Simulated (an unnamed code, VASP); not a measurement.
One calculation of PbF2, two programs

File INCAR:

```
SYSTEM = PbF2
PREC = Accurate
ENCUT = 520
EDIFF = 1E-6
ISMEAR = 0
SIGMA = 0.05
LREAL = .FALSE.
LASPH = .TRUE.
NELM = 60
ALGO = Normal
ISIF = 2
LWAVE = .FALSE.
LCHARG = .FALSE.
GGA = CA
NBANDS = 21
```

Contents of KPOINTS:

```
regular mesh
0
G
  8 8 8
  0 0 0
```

The input POSCAR:

```
PbF2
1.0
    0.0000000000      2.9698500000      2.9698500000
    2.9698500000      0.0000000000      2.9698500000
    2.9698500000      2.9698500000      0.0000000000
Pb F
1 2
Direct
    0.0000000000      0.0000000000      0.0000000000
    0.1973879152      0.1973879152      0.3026120848
    0.6973879152      0.6973879152      0.8026120848
```

Input for the unnamed code:

```yaml
crystal:
  lattice:
    - [0.0, 2.96985, 2.96985]
    - [2.96985, 0.0, 2.96985]
    - [2.96985, 2.96985, 0.0]
  atoms:
    - { symbol: Pb, position: [0.0, 0.0, 0.0] }
    - { symbol: F, position: [0.1973879152, 0.1973879152, 0.3026120848] }
    - { symbol: F, position: [0.6973879152, 0.6973879152, 0.8026120848] }
basis:
  ecutwfc: 420
kpoints:
  mp_grid: { grid: [8, 8, 8] }
hamiltonian:
  xc: lda
scf:
  occupations: { method: gaussian, width: 0.05 }
output:
  forces: true
  stress: true
  eigenvalues: true
```

Change from the starting cell: all F atoms moved +0.312 Å, as atom 2 towards its neighbour atom 3 (F) at 2.970 Å.

Alike in both runs: task single point; functional LDA; k mesh 8 × 8 × 8; occupations gaussian, width 0.05 eV; no spin polarisation.

```csv
,VASP,unnamed code
version,VASP 6.6.1,unnamed code
potentials or method,"VASP PAW LDA potentials, release 64 (Pb_d, F)","scalar-relativistic, plane waves, PAW"
plane-wave cutoff (eV),520,420
valence electrons in the cell,28,28
```

The unnamed code gave:

- gap on the k mesh at the Fermi level (eV): 4.16
- least direct gap on the mesh (eV): 4.49
- pressure (GPa): -2.8
- traceless stress, the component that is largest in VASP (GPa): 0.50
- rms of the force components (eV/Å): 0.182

Task: Which values does VASP return?

Result: gap on the k mesh at the Fermi level (eV): 4.12; least direct gap on the mesh (eV): 4.45; pressure (GPa): -2.8; traceless stress, the component that is largest in VASP (GPa): 0.46; rms of the force components (eV/Å): 0.192.

LDA's correlation is that of Perdew and Zunger in VASP and of Perdew and Wang (1992) in the unnamed code. Atom by atom the forces differ by 0.010 eV/Å (rms over components).

Neither program's run includes spin-orbit coupling.
